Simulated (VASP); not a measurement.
Write the native input for VASP 6.6.1 that does the following.

```
Task                   : single point
Functional             : PBE
Potentials or basis    : VASP PAW PBE potentials, release 64 (Mn_pv, O)
Cutoff                 : 520 eV
k mesh                 : 13 × 13 × 13
Occupations            : fermi-dirac, width 0.05 eV
Spin                   : collinear spin, ferromagnetic start
Starting moments       : [4.0, 0.0] μB
Dipole correction      : no
Further INCAR settings : ALGO = Normal; EDIFF = 1e-06; NBANDS = 20
```

The structure of MnO (rocksalt type) lies in POSCAR:

```
MnO
1.0
    0.0000000000      2.2632413586      2.2632413586
    2.2632413586      0.0000000000      2.2632413586
    2.2632413586      2.2632413586      0.0000000000
Mn O
1 1
Direct
    0.0000000000      0.0000000000      0.0000000000
    0.5000000000      0.5000000000      0.5000000000
```

This cell differs from its parent crystal: volume scaled by 1.06.

These files were run (other wordings do the same):

INCAR

```
ALGO = Normal ; EDIFF = 1E-6
ENCUT = 520 ; GGA = PE
ISIF = 2 ; ISMEAR = -1
ISPIN = 2 ; LASPH = T
LCHARG = F ; LMAXMIX = 4
LORBIT = 11 ; LREAL = F
LWAVE = F ; MAGMOM = 4 0
NBANDS = 20 ; NELM = 150
PREC = Accurate ; SIGMA = 0.05
```

KPOINTS

```
k-points
0
Gamma
  13 13 13
```

Potentials or basis: VASP PAW PBE potentials, release 64 (Mn_pv, O).

Launch:

```console
$ cat potpaw_PBE.64/Mn_pv/POTCAR potpaw_PBE.64/O/POTCAR > POTCAR
$ mpirun -np 1 vasp_std > vasp.out
```

It gave:

```json
{
 "Pressure": "-5.6 GPa",
 "Net moment": "4.89 μB per cell",
 "Site moments": "Mn +4.42; O +0.21 μB",
 "Valence electrons inside the program's atomic spheres": "Mn 11.30; O 4.96"
}
```

Caveat: a cell with one magnetic atom can't hold antiferromagnetic order, which such compounds often take.

It took 24 s on 1 thread of Intel(R) Xeon(R) 6975P-C (Granite Rapids), with other jobs on the host, peak memory 0.18 GiB.
